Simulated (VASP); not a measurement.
# Ga2AsP (P1) in VASP: single point with PBE

Aim: the single point of Ga2AsP with PBE.

Program: VASP 6.6.1. These are calculated values, not measurements. Logs are shortened: lines on timing, memory, paths and dates and some standing lists are left out, and cuts for length are marked.

## Step 1: The cell of the first run

The typed cell holds 16 atoms: a = 7.863 Å, b = 7.863 Å, c = 5.553 Å, α = 90.00°, β = 90.00°, γ = 90.00°.

## Step 2: Single point, PBE

Input file INCAR:

```
SYSTEM = Ga2AsP
PREC = Accurate
ENCUT = 520
EDIFF = 1E-6
ISMEAR = -1
SIGMA = 0.026
LREAL = Auto
LASPH = .True.
NELM = 60
ALGO = Normal
ISIF = 2
LWAVE = .False.
LCHARG = .True.
GGA = PE
LELF = .True.
LVHAR = .True.
NBANDS = 86
```

Input file KPOINTS:

```
Automatic mesh
0
Gamma
  2 2 2
  0 0 0
```

Input file POSCAR:

```
Ga2AsP
1.0
    7.8626560021      0.0000000000      0.0000000000
    0.0000000000      7.8626560021      0.0000000000
    0.0000000000      0.0000000000      5.5531814462
P Ga As
4 8 4
Direct
    0.0034791043      0.0076461440     -0.0074425805
   -0.0030337077      0.4909793839      0.0157540323
    0.5052299120     -0.0081729380      0.0030636492
    0.4968595852      0.4907363363     -0.0042494560
   -0.0045820395      0.2517032412      0.7571996415
    0.2586727690      0.0053564597      0.2351999503
   -0.0003119811      0.7490649468      0.7549512006
    0.2505414200      0.5067983387      0.2407004008
    0.5009575643      0.2480842351      0.7561153981
    0.7570436756     -0.0033598062      0.2447114349
    0.4968505552      0.7371155496      0.7552510287
    0.7454479757      0.4971842847      0.2484303842
    0.2468450864      0.2543509470      0.5068852922
    0.2477059914      0.7577027404      0.4918153722
    0.7513415312      0.2548358976      0.5050000666
    0.7487600880      0.7483810812      0.5002777285
```

Potentials or basis: VASP PAW PBE potentials, release 64 (P, Ga_d, As).

Command:

```
cat potpaw_PBE.64/P/POTCAR potpaw_PBE.64/Ga_d/POTCAR potpaw_PBE.64/As/POTCAR > POTCAR
mpirun -np 1 vasp_std > vasp.out
```

OUTCAR:

```text
SYSTEM = Ga2AsP
   PREC = Accurate
   ENCUT = 520
   EDIFF = 1E-6
   ISMEAR = -1
   LREAL = Auto
   LASPH = .True.
   NELM = 60
   ISIF = 2
   GGA = PE

 ion  position               nearest neighbor table
   1  0.003  0.008  0.993-   5 2.32  10 2.39   6 2.42   7 2.42
   2  0.997  0.491  0.016-   8 2.36  12 2.36   5 2.37   7 2.49
   3  0.505  0.992  0.003-   6 2.33  10 2.39  11 2.43   9 2.44
   4  0.497  0.491  0.996-   9 2.33  11 2.35   8 2.37  12 2.41
   5  0.995  0.252  0.757-   1 2.32   2 2.37  15 2.38  13 2.42
   6  0.259  0.005  0.235-   3 2.33  14 2.41   1 2.42  13 2.47
[... 8 lines left out ...]
  15  0.751  0.255  0.505-   5 2.38  12 2.38   9 2.41  10 2.49
  16  0.749  0.748  0.500-  10 2.41  12 2.42   7 2.43  11 2.44

  LATTYP: Found a simple tetragonal cell.
 ALAT       =     7.8626560021
 C/A-ratio  =     0.7062729750

  Lattice vectors:

 A1 = (   7.8626560021,   0.0000000000,   0.0000000000)
 A2 = (   0.0000000000,   7.8626560021,   0.0000000000)
 A3 = (   0.0000000000,   0.0000000000,   5.5531814462)

Analysis of symmetry for initial positions (statically):
=====================================================================
 Subroutine PRICEL returns:
 Original cell was already a primitive cell.

 Routine SETGRP: Setting up the symmetry group for a
 simple tetragonal supercell.

 Subroutine GETGRP returns: Found  1 space group operations
 (whereof  1 operations were pure point group operations)
 out of a pool of 16 trial point group operations.

The static configuration has the point symmetry C_1 .

Analysis of symmetry for dynamics (positions and initial velocities):
=====================================================================
 Subroutine PRICEL returns:
 Original cell was already a primitive cell.

 Routine SETGRP: Setting up the symmetry group for a
 simple tetragonal supercell.

 Subroutine GETGRP returns: Found  1 space group operations
 (whereof  1 operations were pure point group operations)
 out of a pool of 16 trial point group operations.

The dynamic configuration has the point symmetry C_1 .

 Subroutine INISYM returns: Found  1 space group operations
 (whereof  1 operations are pure point group operations),
 and found     1 'primitive' translations

----------------------------------------------------------------------------------------

                                     Primitive cell

  volume of cell :     343.3052

  direct lattice vectors                    reciprocal lattice vectors
     7.862656002  0.000000000  0.000000000     0.127183486  0.000000000  0.000000000
     0.000000000  7.862656002  0.000000000     0.000000000  0.127183486  0.000000000
     0.000000000  0.000000000  5.553181446     0.000000000  0.000000000  0.180076954

  length of vectors
     7.862656002  7.862656002  5.553181446     0.127183486  0.127183486  0.180076954

  position of ions in fractional coordinates (direct lattice)
     0.003479104  0.007646144  0.992557420
     0.996966292  0.490979384  0.015754032
     0.505229912  0.991827062  0.003063649
     0.496859585  0.490736336  0.995750544
     0.995417960  0.251703241  0.757199642
     0.258672769  0.005356460  0.235199950
[... 8 lines left out ...]
     0.751341531  0.254835898  0.505000067
     0.748760088  0.748381081  0.500277729

  ion indices of the primitive-cell ions
   primitive index   ion index
                 1           1
                 2           2
                 3           3
                 4           4
                 5           5
                 6           6
[... 8 lines left out ...]
                15          15
                16          16

----------------------------------------------------------------------------------------

 KPOINTS: Automatic mesh

Automatic generation of k-mesh.
 Grid dimensions read from file:
 generate k-points for:    2    2    2

 Generating k-lattice:

  Cartesian coordinates                     Fractional coordinates (reciprocal lattice)
     0.063591743  0.000000000  0.000000000     0.500000000  0.000000000  0.000000000
     0.000000000  0.063591743  0.000000000     0.000000000  0.500000000  0.000000000
     0.000000000  0.000000000  0.090038477     0.000000000  0.000000000  0.500000000

  Length of vectors
     0.063591743  0.063591743  0.090038477

  Shift w.r.t. Gamma in fractional coordinates (k-lattice)
     0.000000000  0.000000000  0.000000000

 Subroutine IBZKPT returns following result:
 ===========================================

 Found      8 irreducible k-points:

 Following reciprocal coordinates:
            Coordinates               Weight
  0.000000  0.000000  0.000000      1.000000
  0.500000  0.000000  0.000000      1.000000
  0.000000  0.500000  0.000000      1.000000
  0.500000  0.500000  0.000000      1.000000
  0.000000  0.000000  0.500000      1.000000
  0.500000  0.000000  0.500000      1.000000
  0.000000  0.500000  0.500000      1.000000
  0.500000  0.500000  0.500000      1.000000
   k-points           NKPTS =      8   k-points in BZ     NKDIM =      8   number of bands    NBANDS=     86
   number of dos      NEDOS =    301   number of ions     NIONS =     16
   total plane-waves  NPLWV = 151200
   dimension x,y,z NGX =    60 NGY =   60 NGZ =   42
   dimension x,y,z NGXF=   120 NGYF=  120 NGZF=   84
   ions per type =               4   8   4
   NGX,Y,Z   is equivalent  to a cutoff of  12.69, 12.69, 12.57 a.u.
   NGXF,Y,Z  is equivalent  to a cutoff of  25.37, 25.37, 25.15 a.u.
 SYSTEM =  Ga2AsP
   PREC   = accura    normal or accurate (medium, high low for compatibility)
   ISTART =      0    job   : 0-new  1-cont  2-samecut
   ICHARG =      2    charge: 1-file 2-atom 10-const
   ISPIN  =      1    spin polarized calculation?
   LNONCOLLINEAR =      F non collinear calculations
   LSORBIT =      F    spin-orbit coupling
   LASPH  =      T    aspherical Exc in radial PAW
   ENCUT  =  520.0 eV  38.22 Ry    6.18 a.u.  14.62 14.62 10.33*2*pi/ulx,y,z
   NELM   =     60;   NELMIN=  2; NELMDL= -5     # of ELM steps
   EDIFF  = 0.1E-05   stopping-criterion for ELM
   LREAL  =      T    real-space projection
   EDIFFG = 0.1E-04   stopping-criterion for IOM
   NSW    =      0    number of steps for IOM
   IBRION =     -1    ionic relax: 0-MD 1-quasi-New 2-CG
   NFREE  =      0    steps in history (QN), initial steepest desc. (CG)
   ISIF   =      2    stress and relaxation
   ISYM   =      2    0-nonsym 1-usesym 2-fastsym
   POTIM  = 0.5000    time-step for ionic-motion
   TEBEG  =    0.0;   TEEND  =   0.0 temperature during run
   PSTRESS=    0.0 pullay stress
   NELECT =     144.0000    total number of electrons
   NUPDOWN=      -1.0000    fix difference up-down
   EMIN   =  10.00;   EMAX   =-10.00  energy-range for DOS
   EFERMI =   0.00;   METHOD = LEGACY
   ISMEAR =    -1;   SIGMA  =   0.03  broadening in eV -4-tet -1-fermi 0-gaus
   EFERMI_NEDOS =   21; number of points for ismear=-14 and -15
   IALGO  =     38    algorithm
   IMIX   =      4    mixing-type and parameters
     AMIX     =   0.40;   BMIX     =  1.00
     AMIX_MAG =   1.60;   BMIX_MAG =  1.00
  volume/ion in A,a.u.               =      21.46       144.80
  Fermi-wavevector in a.u.,A,eV,Ry     =   1.225469  2.315800 20.432866  1.501773
  Thomas-Fermi vector in A             =   2.360505
   LORBIT       =      0    0 simple, 1 ext, 2 COOP (PROOUT), +10 PAW based schemes
   GGA     = PE    functional components
   LHFCALC =     F    Hartree Fock is set to
   AEXX    =    0.0000 exact exchange contribution
   IVDW    =     0    specifies the selected vdW correction
   LEPSILON=     F    determine dielectric tensor
   LRPA    =     F    only Hartree local field effects (RPA)
 non-spin polarized calculation
  energy-cutoff  :      520.00
  volume of cell :      343.31
 maximum number of plane-waves:      9300
 NGX is ok and might be reduce to    60
   NGX = 29   NGY = 29   NGZ = 21

 number of electron     144.0000019 magnetization

 Free energy of the ion-electron system (eV)
  ---------------------------------------------------
  ext. energy  EPLUGINS =         0.00000000
  ---------------------------------------------------
  free energy    TOTEN  =       -68.62528188 eV

  energy without entropy =      -68.62528188  energy(sigma->0) =      -68.62528188

 E-fermi :   4.8471     XC(G=0):  -9.6903

 val. band max:        4.3221501450   @ k =   0.0000   0.0000   0.0000
 cond. band min:       5.3655813133   @ k =   0.0000   0.0000   0.0000
 fundamental gap:      1.0434311683
 Fermi energy:         4.8471159986

 k-point     1 :       0.0000    0.0000    0.0000
  band No.  band energies     occupation
      1     -10.5834      2.00000
      2     -10.5655      2.00000
      3     -10.5528      2.00000
      4     -10.5341      2.00000
      5     -10.5173      2.00000
      6     -10.5144      2.00000
[... 76 lines left out ...]
     83       7.4301      0.00000
     84       8.0353      0.00000

 k-point     2 :       0.5000    0.0000    0.0000
  band No.  band energies     occupation
      1     -10.5762      2.00000
      2     -10.5606      2.00000
      3     -10.5448      2.00000
      4     -10.5401      2.00000
      5     -10.5249      2.00000
      6     -10.5201      2.00000
[... 511 lines left out ...]
     83       8.3933      0.00000
     84       8.4032      0.00000

 k-point     8 :       0.5000    0.5000    0.5000
  band No.  band energies     occupation
      1     -10.5596      2.00000
      2     -10.5457      2.00000
      3     -10.5379      2.00000
      4     -10.5228      2.00000
      5     -10.5153      2.00000
      6     -10.5063      2.00000
[... 76 lines left out ...]
     83       9.5632      0.00000
     84       9.5932      0.00000
 [bands above 84 left out]

------------------------ aborting loop because EDIFF is reached ----------------------------------------

  FORCE on cell =-STRESS in cart. coord.  units (eV):
  Direction    XX          YY          ZZ          XY          YZ          ZX
  --------------------------------------------------------------------------------------
  -------------------------------------------------------------------------------------
  Total        7.5432566      6.4984326      4.8235202     -0.0347435     -0.5503177     -0.4050355
  in kB       35.2037596     30.3276517     22.5109730     -0.1621449     -2.5682875     -1.8902675
  external PRESSURE =      29.3474615 kB  Pullay stress =       0.0000000 kB

 VOLUME and BASIS-vectors are now :
 -----------------------------------------------------------------------------
  energy-cutoff  :      520.00
  volume of cell :      343.31
      direct lattice vectors                 reciprocal lattice vectors
     7.862656002  0.000000000  0.000000000     0.127183486  0.000000000  0.000000000
     0.000000000  7.862656002  0.000000000     0.000000000  0.127183486  0.000000000
     0.000000000  0.000000000  5.553181446     0.000000000  0.000000000  0.180076954

 POSITION                                       TOTAL-FORCE (eV/Angst)
 -----------------------------------------------------------------------------------
      0.02736      0.06012      5.51185         0.041896     -0.791461      0.331460
      7.83880      3.86040      0.08748         0.042310      0.751499     -0.699484
      3.97245      7.79840      0.01701         0.222468      0.158217     -0.439456
      3.90664      3.85849      5.52958         0.179261      0.322936      0.417768
      7.82663      1.97906      4.20487         0.322634      0.244380      0.274831
      2.03385      0.04212      1.30611        -0.422347      0.358461      0.035160
[... 8 lines left out ...]
      5.90754      2.00369      2.80436        -0.349156     -0.685297     -0.300284
      5.88724      5.88426      2.77813        -0.019917     -0.049105      0.118825
 -----------------------------------------------------------------------------------
    total drift:                                0.001510      0.007968      0.004990

  FREE ENERGIE OF THE ION-ELECTRON SYSTEM (eV)
  ---------------------------------------------------
  free  energy   TOTEN  =       -68.6252818761 eV

  energy  without entropy=      -68.6252818755  energy(sigma->0) =      -68.62528188
```

It took 4.1 min on 1 thread of Intel Xeon Platinum 8559C (Emerald Rapids), shared host; peak memory 0.44 GiB.

What came out:

| Item | Value |
| --- | --- |
| Free energy | -68.6253 eV |
| Pressure | 2.9 GPa |
| Largest force | 1.028 eV/Å |
| Band gap on the k mesh | 1.04 eV |

Forces in eV/Å, atoms in the order of the input:
```
P    0.042 -0.791  0.331
P    0.042  0.751 -0.699
P    0.222  0.158 -0.439
P    0.179  0.323  0.418
Ga   0.323  0.244  0.275
Ga  -0.422  0.358  0.035
Ga  -0.008 -0.231  0.589
Ga  -0.059 -0.415  0.133
Ga  -0.184 -0.621  0.179
Ga  -0.078  0.393 -0.165
Ga  -0.013  0.507  0.113
Ga  -0.053  0.284 -0.451
As   0.276 -0.005 -0.436
As   0.103 -0.222  0.299
As  -0.349 -0.685 -0.300
As  -0.020 -0.049  0.119
```

Levels at points of the mesh, in eV from the valence-band top:
| k point | band 68 | band 69 | band 70 | band 71 | band 72 | band 73 | band 74 | band 75 | band 76 | band 77 |
| --- | --- | --- | --- | --- | --- | --- | --- | --- | --- | --- |
| (0.00, 0.00, 0.00) | -1.06 | -0.99 | -0.08 | -0.05 | 0.00 | 1.04 | 1.29 | 1.48 | 1.53 | 1.68 |
| (0.50, 0.00, 0.00) | -2.26 | -1.41 | -1.38 | -0.32 | -0.22 | 1.94 | 1.97 | 2.51 | 2.54 | 2.62 |
| (0.00, 0.50, 0.00) | -2.27 | -1.46 | -1.33 | -0.34 | -0.32 | 1.87 | 1.96 | 2.51 | 2.54 | 2.59 |
| (0.50, 0.50, 0.00) | -1.74 | -1.71 | -1.68 | -1.62 | -1.57 | 1.95 | 2.00 | 2.01 | 2.05 | 3.24 |
| (0.00, 0.00, 0.50) | -1.18 | -1.14 | -1.05 | -0.95 | -0.87 | 1.19 | 1.23 | 1.26 | 1.28 | 1.83 |
| (0.50, 0.00, 0.50) | -1.69 | -1.67 | -1.59 | -1.28 | -1.14 | 2.25 | 2.25 | 2.46 | 2.57 | 3.09 |
| (0.00, 0.50, 0.50) | -1.71 | -1.66 | -1.61 | -1.30 | -1.22 | 2.21 | 2.27 | 2.47 | 2.54 | 3.08 |
| (0.50, 0.50, 0.50) | -1.29 | -1.22 | -1.19 | -1.15 | -1.09 | 2.68 | 2.72 | 2.78 | 2.84 | 2.86 |

Caveat: the k points lie up to 0.57 Å⁻¹ apart; the atoms stand as in a frame of molecular dynamics; forces of over 1 eV/Å act on the atoms, so gaps and moduli don't describe the material at rest.
